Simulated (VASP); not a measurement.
Set up this calculation in VASP 6.6.1, as the native input.

| Item | Value |
| --- | --- |
| Task | single point |
| Functional | PBEsol |
| Potentials or basis | VASP PAW PBE potentials, release 64 (Zn, Be, O) |
| Cutoff | 520 eV |
| k mesh | 6 × 6 × 1 |
| Occupations | fermi-dirac, width 0.05 eV |
| Spin | no spin polarisation |
| Dipole correction | no |
| Further INCAR settings | ALGO = Normal; EDIFF = 1e-06; NBANDS = 46 |

The structure of Be2ZnO3 (an interface model) lies in POSCAR:

```
Be2ZnO3
1.0
    2.6928475517      0.0000000000      0.0000000000
   -1.3464237758      2.3320743883      0.0000000000
    0.0000000000      0.0000000000     14.7060180496
Zn Be O
2 4 6
Direct
    0.6666670000      0.3333330000      0.2179180000
    0.3333330000      0.6666670000      0.4201020000
    0.6666670000      0.3333330000      0.5900470000
    0.6666670000      0.3333330000      0.8884720000
    0.3333330000      0.6666670000      0.7393420000
    0.3333330000      0.6666670000      0.0372110000
    0.3333330000      0.6666670000      0.1455540000
    0.3333330000      0.6666670000      0.5516280000
    0.3333330000      0.6666670000      0.8487140000
    0.6666670000      0.3333330000      0.3470860000
    0.6666670000      0.3333330000      0.6996530000
    0.6666670000      0.3333330000      0.9978520000
```

These files were run (other wordings do the same):

INCAR

```
ALGO = Normal ; EDIFF = 1E-6
ENCUT = 520 ; GGA = PS
GGA_COMPAT = False ; ISIF = 2
ISMEAR = -1 ; LASPH = True
LCHARG = True ; LELF = True
LREAL = False ; LVHAR = True
LWAVE = False ; NBANDS = 46
NELM = 120 ; PREC = Accurate
SIGMA = 0.05
```

KPOINTS

```
k-points
0
Gamma
  6 6 1
```

Potentials or basis: VASP PAW PBE potentials, release 64 (Zn, Be, O).

Launch:

```bash
$ cat potpaw_PBE.64/Zn/POTCAR potpaw_PBE.64/Be/POTCAR potpaw_PBE.64/O/POTCAR > POTCAR
$ mpirun -np 1 vasp_std > vasp.out
```

Results of the run:

The pressure is 16.1 GPa and the largest force is 0.141 eV/Å. The band gap on the k mesh is 0.33 eV, direct.

Caveat: the k points lie up to 0.45 Å⁻¹ apart; the PAW data sets were made with another functional, which shifts forces and pressure a little.

It took 50 s on 1 thread of Intel(R) Xeon(R) Platinum 8375C CPU @ 2.90GHz (Ice Lake), with other jobs on the host, peak memory 0.2 GiB.
